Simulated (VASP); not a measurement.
Write the native input for VASP 6.6.1 that does the following.

```
Task                   : relaxation of the atoms
Functional             : PBE
Potentials or basis    : VASP PAW PBE potentials, release 64 (Cd, Li_sv)
Cutoff                 : 520 eV
k mesh                 : 3 × 2 × 3
Occupations            : gaussian, width 0.1 eV
Spin                   : no spin polarisation
Dipole correction      : no
Further INCAR settings : ALGO = Normal; EDIFF = 1e-06; IBRION = 2; EDIFFG = -0.03; NSW = 80
```

The structure of LiCd12 (a cell with a defect) lies in POSCAR:

```
LiCd12
1.0
    5.9600000000      0.0000000000      0.0000000000
   -4.4700000000      7.7422670000      0.0000000000
    0.0000000000      0.0000000000      5.6202800000
Cd Li
12 1
Direct
    0.0000000000      0.0000000000      0.0000000000
    0.1666667000      0.2222222000      0.5000000000
    0.0000000000      0.3333333000      0.0000000000
    0.1666667000      0.5555556000      0.5000000000
    0.0000000000      0.6666667000      0.0000000000
    0.1666667000      0.8888889000      0.5000000000
    0.5000000000      0.0000000000      0.0000000000
    0.6666667000      0.2222222000      0.5000000000
    0.5000000000      0.3333333000      0.0000000000
    0.6666667000      0.5555556000      0.5000000000
    0.5000000000      0.6666667000      0.0000000000
    0.6666667000      0.8888889000      0.5000000000
    0.8345226000      0.1184998000      0.7490744000
```

The input as run:

INCAR

```
ALGO = Normal
EDIFF = 1E-6
EDIFFG = -0.03
ENCUT = 520
GGA = PE
IBRION = 2
ISIF = 2
ISMEAR = 0
LASPH = True
LCHARG = False
LREAL = False
LUSENCCL = False
LWAVE = False
NELM = 60
NSW = 80
PREC = Accurate
SIGMA = 0.1
```

KPOINTS

```
k-points
0
Gamma
  3 2 3
```

Potentials or basis: VASP PAW PBE potentials, release 64 (Cd, Li_sv).

Command:

```sh
$ cat potpaw_PBE.64/Cd/POTCAR potpaw_PBE.64/Li_sv/POTCAR > POTCAR
$ mpirun -np 1 vasp_std > vasp.out
```

It gave:

```yaml
Energy_gained_by_relaxing: 135.4 meV/atom
Ionic_steps: 56
Largest_force_after_relaxing: 0.024 eV/Å
Band_gap_on_the_k_mesh: zero (an odd number of electrons rules out a gap without spin polarisation)
```

Caveat: the k points lie up to 0.41 Å⁻¹ apart, too coarse for converged energies and pressures of a metal.

Wall time 21 min on 1 × NVIDIA H100 80GB with 1 thread of Intel Xeon 8481C, with other jobs on the host, peak memory 1.3 GiB.
